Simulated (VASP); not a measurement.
A run of VASP 6.6.1:

INCAR

```
SYSTEM = VInC4N4
PREC     = Accurate       ! precision mode
ENCUT    = 520            ! plane-wave cutoff, eV
EDIFF    = 1E-7           ! SCF threshold, eV
ISMEAR   = 0              ! smearing method
SIGMA    = 0.1            ! smearing width, eV
LREAL    = .False.        ! projectors in reciprocal space
LASPH    = .True.         ! aspherical terms in the spheres
NELM     = 150            ! most SCF steps
ALGO     = Normal         ! electronic algorithm
ISIF     = 2              ! what is computed and relaxed
LWAVE    = .False.        ! write WAVECAR
LCHARG   = .False.        ! write CHGCAR
ISPIN    = 2              ! spin polarisation
MAGMOM   = 2 0 0 0 0 0 0 0 0 0 ! initial moments
LORBIT   = 11             ! projections on sites
LMAXMIX  = 4              ! l up to which the mixer works
GGA      = PE             ! functional
NBANDS   = 46             ! bands
```

KPOINTS

```
regular mesh
0
Gamma
  4 4 4
  0 0 0
```

POSCAR

```
VInC4N4
1.0
    5.9865449400      0.0000000000      0.0000000000
    0.0000000000      5.9865449400      0.0000000000
    0.0000000000      0.0000000000      5.9865449400
V In C N
1 1 4 4
Direct
    0.0000000000      0.0000000000      0.0000000000
    0.5000000000      0.5000000000      0.5000000000
    0.1848780000      0.1848780000      0.1848780000
    0.1848780000      0.8151220000      0.8151220000
    0.8151220000      0.1848780000      0.8151220000
    0.8151220000      0.8151220000      0.1848780000
    0.2977143400      0.2977143400      0.2977143400
    0.2977143400      0.7022856600      0.7022856600
    0.7022856600      0.2977143400      0.7022856600
    0.7022856600      0.7022856600      0.2977143400
```

Potentials or basis: VASP PAW PBE potentials, release 64 (V_sv, In_d, C, N).

Run with:

```bash
$ cat potpaw_PBE.64/V_sv/POTCAR potpaw_PBE.64/In_d/POTCAR potpaw_PBE.64/C/POTCAR potpaw_PBE.64/N/POTCAR > POTCAR
$ mpirun -np 1 vasp_std > vasp.out
```

Hardware: 1 thread of AMD EPYC 9R45 96-Core Processor (Zen 5) (shared host).

Task: How long does it take, and how much memory?

Result: Run time: 3 min on 1 thread of AMD EPYC 9R45 96-Core Processor (Zen 5), with other jobs on the host, peak memory 0.47 GiB. Counts: scf iterations 19, k points 10.
